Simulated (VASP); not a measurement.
# HC2 (P4/mmm) in VASP: a series of runs

HC2 is run at these levels: PBE+D3(BJ); tasks: single point, relaxation of cell and atoms.

Program: VASP 6.6.1. These are calculated values, not measurements. Logs are shortened: lines on timing, memory, paths and dates and some standing lists are left out, and cuts for length are marked.

## Step 1: The cell of the first run

Symmetry: P4/mmm, No. 123, tetragonal system. Conventional cell: a = 2.662 Å, b = 2.662 Å, c = 4.048 Å, α = 90.00°, β = 90.00°, γ = 90.00°. H (site symmetry 4/mmm) has 2 C at 1.38 Å within 1.8 Å. C (site symmetry 4mm) has 1 C at 1.28 Å and 1 H at 1.38 Å within 1.7 Å.

The cell was generated, and may not be a known phase.

## Step 2: Single point, PBE+D3(BJ)

INCAR reads:

```
ALGO     = Normal         # electronic algorithm
EDIFF    = 1E-6           # SCF threshold, eV
ENCUT    = 600            # plane-wave cutoff, eV
GGA      = PE             # functional
GGA_COMPAT= False        
ISIF     = 2              # what is computed and relaxed
ISMEAR   = 0              # smearing method
IVDW     = 12             # dispersion correction
LASPH    = True           # aspherical terms in the spheres
LCHARG   = False          # write CHGCAR
LREAL    = False          # projectors in reciprocal space
LWAVE    = False          # write WAVECAR
NBANDS   = 12             # bands
NELM     = 120            # most SCF steps
PREC     = Accurate       # precision mode
SIGMA    = 0.1            # smearing width, eV
```

KPOINTS reads:

```
k-points
0
Gamma
  16 16 12
```

POSCAR reads:

```
HC2
1.0
    2.6618997222      0.0000000000      0.0000000000
    0.0000000000      2.6618997222      0.0000000000
    0.0000000000      0.0000000000      4.0482539504
H C
1 2
Direct
    0.5000000000      0.5000000000      0.0000000000
    0.5000000000      0.5000000000      0.3419519428
    0.5000000000      0.5000000000      0.6580480572
```

Potentials or basis: VASP PAW PBE potentials, release 64 (H, C).

Launch:

```sh
cat potpaw_PBE.64/H/POTCAR potpaw_PBE.64/C/POTCAR > POTCAR
mpirun -np 1 vasp_std > vasp.out
```

OUTCAR:

```text
EDIFF = 1E-6
   ENCUT = 600
   GGA = PE
   ISIF = 2
   ISMEAR = 0
   IVDW = 12
   LASPH = True
   LREAL = False
   NELM = 120
   PREC = Accurate
 IVDW          = 12

 ion  position               nearest neighbor table
   1  0.500  0.500  0.000-   2 1.38   3 1.38
   2  0.500  0.500  0.342-   3 1.28   1 1.38
   3  0.500  0.500  0.658-   2 1.28   1 1.38

  LATTYP: Found a simple tetragonal cell.
 ALAT       =     2.6618997222
 C/A-ratio  =     1.5208138446

  Lattice vectors:

 A1 = (   2.6618997222,   0.0000000000,   0.0000000000)
 A2 = (   0.0000000000,   2.6618997222,   0.0000000000)
 A3 = (   0.0000000000,   0.0000000000,   4.0482539504)

Analysis of symmetry for initial positions (statically):
=====================================================================
 Subroutine PRICEL returns:
 Original cell was already a primitive cell.

 Routine SETGRP: Setting up the symmetry group for a
 simple tetragonal supercell.

 Subroutine GETGRP returns: Found 16 space group operations
 (whereof 16 operations were pure point group operations)
 out of a pool of 16 trial point group operations.

The static configuration has the point symmetry D_4h.

Analysis of symmetry for dynamics (positions and initial velocities):
=====================================================================
 Subroutine PRICEL returns:
 Original cell was already a primitive cell.

 Routine SETGRP: Setting up the symmetry group for a
 simple tetragonal supercell.

 Subroutine GETGRP returns: Found 16 space group operations
 (whereof 16 operations were pure point group operations)
 out of a pool of 16 trial point group operations.

The dynamic configuration has the point symmetry D_4h.

 Subroutine INISYM returns: Found 16 space group operations
 (whereof 16 operations are pure point group operations),
 and found     1 'primitive' translations

----------------------------------------------------------------------------------------

                                     Primitive cell

  volume of cell :      28.6848

  direct lattice vectors                    reciprocal lattice vectors
     2.661899722  0.000000000  0.000000000     0.375671552  0.000000000  0.000000000
     0.000000000  2.661899722  0.000000000     0.000000000  0.375671552  0.000000000
     0.000000000  0.000000000  4.048253950     0.000000000  0.000000000  0.247020076

  length of vectors
     2.661899722  2.661899722  4.048253950     0.375671552  0.375671552  0.247020076

  position of ions in fractional coordinates (direct lattice)
     0.500000000  0.500000000  0.000000000
     0.500000000  0.500000000  0.341951943
     0.500000000  0.500000000  0.658048057

  ion indices of the primitive-cell ions
   primitive index   ion index
                 1           1
                 2           2
                 3           3

----------------------------------------------------------------------------------------

 KPOINTS: k-points

Automatic generation of k-mesh.
 Grid dimensions read from file:
 generate k-points for:   16   16   12

 Generating k-lattice:

  Cartesian coordinates                     Fractional coordinates (reciprocal lattice)
     0.023479472  0.000000000  0.000000000     0.062500000  0.000000000  0.000000000
     0.000000000  0.023479472  0.000000000     0.000000000  0.062500000  0.000000000
     0.000000000  0.000000000  0.020585006     0.000000000  0.000000000  0.083333333

  Length of vectors
     0.023479472  0.023479472  0.020585006

  Shift w.r.t. Gamma in fractional coordinates (k-lattice)
     0.000000000  0.000000000  0.000000000

 Subroutine IBZKPT returns following result:
 ===========================================

 Found    315 irreducible k-points:

 Following reciprocal coordinates:
            Coordinates               Weight
  0.000000  0.000000  0.000000      1.000000
  0.062500  0.000000  0.000000      4.000000
  0.125000  0.000000  0.000000      4.000000
  0.187500  0.000000  0.000000      4.000000
  0.250000  0.000000  0.000000      4.000000
  0.312500  0.000000  0.000000      4.000000
[... 16 lines left out ...]
  0.437500  0.125000  0.000000      8.000000
  0.500000  0.125000  0.000000      4.000000
 [... further k-points ...]
   k-points           NKPTS =    315   k-points in BZ     NKDIM =    315   number of bands    NBANDS=     12
   number of dos      NEDOS =    301   number of ions     NIONS =      3
   total plane-waves  NPLWV =  18432
   dimension x,y,z NGX =    24 NGY =   24 NGZ =   32
   dimension x,y,z NGXF=    48 NGYF=   48 NGZF=   64
   ions per type =               1   2
   NGX,Y,Z   is equivalent  to a cutoff of  14.99, 14.99, 13.14 a.u.
   NGXF,Y,Z  is equivalent  to a cutoff of  29.98, 29.98, 26.28 a.u.
 SYSTEM =  unknown system
   PREC   = accura    normal or accurate (medium, high low for compatibility)
   ISTART =      0    job   : 0-new  1-cont  2-samecut
   ICHARG =      2    charge: 1-file 2-atom 10-const
   ISPIN  =      1    spin polarized calculation?
   LNONCOLLINEAR =      F non collinear calculations
   LSORBIT =      F    spin-orbit coupling
   LASPH  =      T    aspherical Exc in radial PAW
   ENCUT  =  600.0 eV  44.10 Ry    6.64 a.u.   5.32  5.32  8.09*2*pi/ulx,y,z
   NELM   =    120;   NELMIN=  2; NELMDL= -5     # of ELM steps
   EDIFF  = 0.1E-05   stopping-criterion for ELM
   LREAL  =      F    real-space projection
   EDIFFG = 0.1E-04   stopping-criterion for IOM
   NSW    =      0    number of steps for IOM
   IBRION =     -1    ionic relax: 0-MD 1-quasi-New 2-CG
   NFREE  =      0    steps in history (QN), initial steepest desc. (CG)
   ISIF   =      2    stress and relaxation
   ISYM   =      2    0-nonsym 1-usesym 2-fastsym
   POTIM  = 0.5000    time-step for ionic-motion
   TEBEG  =    0.0;   TEEND  =   0.0 temperature during run
   PSTRESS=    0.0 pullay stress
   NELECT =       9.0000    total number of electrons
   NUPDOWN=      -1.0000    fix difference up-down
   EMIN   =  10.00;   EMAX   =-10.00  energy-range for DOS
   EFERMI =   0.00;   METHOD = LEGACY
   ISMEAR =     0;   SIGMA  =   0.10  broadening in eV -4-tet -1-fermi 0-gaus
   EFERMI_NEDOS =   21; number of points for ismear=-14 and -15
   IALGO  =     38    algorithm
   IMIX   =      4    mixing-type and parameters
     AMIX     =   0.40;   BMIX     =  1.00
     AMIX_MAG =   1.60;   BMIX_MAG =  1.00
  volume/ion in A,a.u.               =       9.56        64.52
  Fermi-wavevector in a.u.,A,eV,Ry     =   1.112428  2.102184 16.837160  1.237496
  Thomas-Fermi vector in A             =   2.249002
   LORBIT       =      0    0 simple, 1 ext, 2 COOP (PROOUT), +10 PAW based schemes
   GGA     = PE    functional components
   LHFCALC =     F    Hartree Fock is set to
   AEXX    =    0.0000 exact exchange contribution
   IVDW    =    12    specifies the selected vdW correction
   LEPSILON=     F    determine dielectric tensor
   LRPA    =     F    only Hartree local field effects (RPA)
 non-spin polarized calculation
 Gauss-broadening in eV      SIGMA  =   0.10
  energy-cutoff  :      600.00
  volume of cell :       28.68
 maximum number of plane-waves:       976
 NGX is ok and might be reduce to    24
   NGX = 11   NGY = 11   NGZ = 17

 number of electron       9.0000001 magnetization

 Free energy of the ion-electron system (eV)
  ---------------------------------------------------
  ext. energy  EPLUGINS =         0.00000000
  ---------------------------------------------------
  free energy    TOTEN  =       -16.25677812 eV

  energy without entropy =      -16.25023800  energy(sigma->0) =      -16.25350806

 E-fermi :   0.9261     XC(G=0):  -9.1910

 val. band max:        0.9179713809   @ k =   0.1875   0.1250   0.4167
 cond. band min:       0.9294044486   @ k =   0.3750   0.2500   0.5000
 fundamental gap:      0.0114330677
 Fermi energy:         0.9261019887

 k-point     1 :       0.0000    0.0000    0.0000
  band No.  band energies     occupation
      1     -14.2753      2.00000
      2      -6.8162      2.00000
      3      -4.4004      2.00000
      4       1.1783      0.00036
      5       1.1783      0.00036
      6       8.6334      0.00000
      7       8.6334      0.00000
      8       9.3255      0.00000
      9      12.7461      0.00000
     10      15.4776      0.00000
     11      17.5774      0.00000
     12      20.0902      0.00000

 k-point     2 :       0.0625    0.0000    0.0000
  band No.  band energies     occupation
      1     -14.2331      2.00000
      2      -6.7855      2.00000
      3      -4.3538      2.00000
      4       0.8995      1.29309
      5       1.2006      0.00010
      6       8.4143      0.00000
      7       8.6523      0.00000
      8       9.5078      0.00000
      9      12.6894      0.00000
     10      15.6389      0.00000
     11      17.7132      0.00000
     12      19.5242      0.00000

 k-point     3 :       0.1250    0.0000    0.0000
  band No.  band energies     occupation
      1     -14.1095      2.00000
      2      -6.6964      2.00000
      3      -4.2168      2.00000
      4       0.1731      2.00000
      5       1.2647      0.00000
      6       7.8237      0.00000
      7       8.7065      0.00000
      8       9.9546      0.00000
      9      12.4974      0.00000
     10      16.0150      0.00000
     11      18.0663      0.00000
     12      18.6994      0.00000
[... 286 lines left out ...]
 k-point    23 :       0.4375    0.1250    0.0000
  band No.  band energies     occupation
      1     -12.8006      2.00000
      2      -5.7462      2.00000
      3      -3.9182      2.00000
      4      -2.6777      2.00000
      5       0.9623      0.60865
      6       4.1592      0.00000
      7       8.4736      0.00000
      8      10.1077      0.00000
      9      12.6611      0.00000
     10      15.6633      0.00000
     11      17.2968      0.00000
     12      20.6043      0.00000

 k-point    24 :       0.5000    0.1250    0.0000
  band No.  band energies     occupation
      1     -12.7327      2.00000
      2      -5.6837      2.00000
      3      -4.1156      2.00000
      4      -2.5893      2.00000
      5       0.9969      0.31665
      6       3.9824      0.00000
      7       8.5017      0.00000
      8       9.9814      0.00000
      9      12.7489      0.00000
     10      15.6180      0.00000
     11      17.1883      0.00000
     12      20.7245      0.00000

 [... further k-points ...]

------------------------ aborting loop because EDIFF is reached ----------------------------------------

 Edisp (eV)   -0.34894

 E8    (eV) :    -0.0945

  FORCE on cell =-STRESS in cart. coord.  units (eV):
  Direction    XX          YY          ZZ          XY          YZ          ZX
  --------------------------------------------------------------------------------------
  -------------------------------------------------------------------------------------
  Total      -0.02454    -0.02454     0.03086     0.00000    -0.00000     0.00000
  in kB      -1.37081    -1.37081     1.72354     0.00000    -0.00000     0.00000
  external pressure =       -0.34 kB  Pullay stress =        0.00 kB

 VOLUME and BASIS-vectors are now :
 -----------------------------------------------------------------------------
  energy-cutoff  :      600.00
  volume of cell :       28.68
      direct lattice vectors                 reciprocal lattice vectors
     2.661899722  0.000000000  0.000000000     0.375671552  0.000000000  0.000000000
     0.000000000  2.661899722  0.000000000     0.000000000  0.375671552  0.000000000
     0.000000000  0.000000000  4.048253950     0.000000000  0.000000000  0.247020076

 POSITION                                       TOTAL-FORCE (eV/Angst)
 -----------------------------------------------------------------------------------
      1.33095      1.33095      0.00000         0.000000      0.000000      0.000000
      1.33095      1.33095      1.38431         0.000000      0.000000     -0.101134
      1.33095      1.33095      2.66395         0.000000     -0.000000      0.101134
 -----------------------------------------------------------------------------------
    total drift:                                0.000000     -0.000000      0.000000

  FREE ENERGIE OF THE ION-ELECTRON SYSTEM (eV)
  ---------------------------------------------------
  free  energy   TOTEN  =       -16.6057177365 eV

  energy  without entropy=      -16.5991776167  energy(sigma->0) =      -16.60244768
```

It used 69 s of CPU time on 1 thread of Intel Xeon 8481C, on a shared host.

Results:

```yaml
Free_energy: -16.6057 eV
Pressure: 0.0 GPa
Largest_force: 0.101 eV/Å
Band_gap_on_the_k_mesh: zero (an odd number of electrons rules out a gap without spin polarisation)
Dispersion_energy_per_atom: -0.116 eV
```

Forces on the atoms (eV/Å):
```
H    0.000  0.000  0.000
C    0.000  0.000 -0.101
C    0.000  0.000  0.101
```

Stress tensor (GPa, compression positive):
```
-0.14  0.00  0.00
 0.00 -0.14  0.00
 0.00  0.00  0.17
```

Caveat: an odd number of electrons without spin polarisation forces a metal; a magnetic or distorted state may lie lower.

## Step 3: Relaxation of cell and atoms, PBE+D3(BJ)

This run uses another cell than the first one, of 12.02 Å³/atom.

INCAR reads:

```
PREC = Accurate ; ENCUT = 600
EDIFF = 1E-7 ; ISMEAR = 0
SIGMA = 0.1 ; LREAL = F
LASPH = T ; NELM = 120
ALGO = Normal ; ISIF = 3
LWAVE = F ; LCHARG = F
GGA = PE ; IVDW = 12
IBRION = 2 ; NSW = 90
EDIFFG = -0.04 ; GGA_COMPAT = F
NELMIN = 4
```

KPOINTS reads:

```
Automatic mesh
0
Gamma
  6 6 4
```

POSCAR reads:

```
HC2
1.0
    3.0249824900      0.0000000000      0.0000000000
    0.0000000000      3.0249824900      0.0000000000
    0.0000000000      0.0000000000      3.9402839800
H C
1 2
Direct
    0.5000000000      0.5000000000      0.0000000000
    0.5000000000      0.5000000000      0.2814062300
    0.5000000000      0.5000000000      0.7185937700
```

Potentials or basis: VASP PAW PBE potentials, release 64 (H, C).

Launch:

```sh
cat potpaw_PBE.64/H/POTCAR potpaw_PBE.64/C/POTCAR > POTCAR
mpirun -np 1 vasp_std > vasp.out
```

It took 84 s on 1 thread of Intel Xeon 8481C, shared host; peak memory 0.16 GiB.

The run converged. Its results:

| Property | Result |
| --- | --- |
| Free energy | -16.6515 eV |
| Relaxed volume | 9.66 Å³/atom |
| Relaxed cell | a = 2.690 Å, b = 2.690 Å, c = 4.007 Å, α = 90.00°, β = 90.00°, γ = 90.00° |
| Space group after relaxing (to 0.1 Å) | P4/mmm (No. 123) |
| Pressure after relaxing | 0.3 GPa |
| Largest force after relaxing | 0.026 eV/Å |
| Band gap on the k mesh | zero (an odd number of electrons rules out a gap without spin polarisation) |
| Dispersion energy per atom | -0.114 eV |

Forces in eV/Å, atoms in the order of the input:
```
H    0.000  0.000  0.000
C    0.000  0.000 -0.026
C    0.000  0.000  0.026
```

Stress tensor (GPa, compression positive):
```
 0.51  0.00  0.00
 0.00  0.51  0.00
 0.00  0.00 -0.09
```

Final structure:
```
CELL_PARAMETERS angstrom
2.68973 0.00000 0.00000
0.00000 2.68973 0.00000
0.00000 0.00000 4.00717
ATOMIC_POSITIONS crystal
H 0.50000 0.50000 0.00000
C 0.50000 0.50000 0.34145
C 0.50000 0.50000 0.65855
```

Levels at points of the mesh, in eV from the Fermi level:
```
           k point  band 2  band 3  band 4  band 5  band 6  band 7
(0.00, 0.00, 0.00)   -7.70   -5.02    0.32    0.32    7.89    7.89
(0.50, 0.00, 0.00)   -6.77   -4.91   -3.50    0.92    3.30    8.39
(0.50, 0.50, 0.00)   -5.97   -3.55   -3.55   -2.15    4.49    4.49
(0.00, 0.00, 0.50)   -9.98   -1.60    0.55    0.55    7.02    7.02
(0.50, 0.00, 0.50)   -8.55   -4.39   -0.64    0.94    1.11    7.69
(0.50, 0.50, 0.50)   -7.34   -3.15   -3.15    0.22    2.73    2.73
```

Caveat: the k points lie up to 0.39 Å⁻¹ apart in the final cell, too coarse for converged energies and pressures of a metal; the volume moved by over 15 % at a fixed basis, so the end points are rough; an odd number of electrons without spin polarisation forces a metal; a magnetic or distorted state may lie lower.

(Continued in part 2 of 2.)

The gap in the log of VASP goes by the Fermi energy; the results here count the filled bands.